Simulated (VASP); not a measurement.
Write the native input for VASP 6.6.1 that does the following.

```
Task                   : single point
Functional             : BLYP
Potentials or basis    : VASP PAW PBE potentials, release 64 (Co)
Cutoff                 : 520 eV
k mesh                 : 26 × 26 × 26
Occupations            : fermi-dirac, width 0.1 eV
Spin                   : no spin polarisation
Dipole correction      : no
Further INCAR settings : ALGO = Normal; EDIFF = 1e-06; NBANDS = 10
```

The structure of Co lies in POSCAR:

```
Co
1.0
   -1.4037292630      1.4037292630      1.4037292630
    1.4037292630     -1.4037292630      1.4037292630
    1.4037292630      1.4037292630     -1.4037292630
Co
1
Direct
    0.0000000000      0.0000000000      0.0000000000
```

One way to write it, as run:

INCAR

```
SYSTEM = Co
PREC     = Accurate       ! precision mode
ENCUT    = 520            ! plane-wave cutoff, eV
EDIFF    = 1E-6           ! SCF threshold, eV
ISMEAR   = -1             ! smearing method
SIGMA    = 0.1            ! smearing width, eV
LREAL    = .FALSE.        ! projectors in reciprocal space
LASPH    = .TRUE.         ! aspherical terms in the spheres
NELM     = 60             ! most SCF steps
ALGO     = Normal         ! electronic algorithm
ISIF     = 2              ! what is computed and relaxed
LWAVE    = .FALSE.        ! write WAVECAR
LCHARG   = .TRUE.         ! write CHGCAR
GGA      = B5             ! functional
ALDAX    = 1.0          
AGGAX    = 1.0          
AGGAC    = 1.0          
ALDAC    = 0.0          
LELF     = .TRUE.         ! ELF
LVHAR    = .TRUE.       
NBANDS   = 10             ! bands
```

KPOINTS

```
Automatic mesh
0
G
  26 26 26
  0 0 0
```

Potentials or basis: VASP PAW PBE potentials, release 64 (Co).

The run is started by

```bash
$ cat potpaw_PBE.64/Co/POTCAR > POTCAR
$ mpirun -np 1 vasp_std > vasp.out
```

It gave:

| Property | Result |
| --- | --- |
| Pressure | -0.2 GPa |

Caveat: the PAW data sets were made with another functional, which shifts forces and pressure a little; the run has no spin polarisation.

Wall time 36 s on 1 thread of Intel Xeon 6975P-C, on a shared host, peak memory 0.17 GiB.
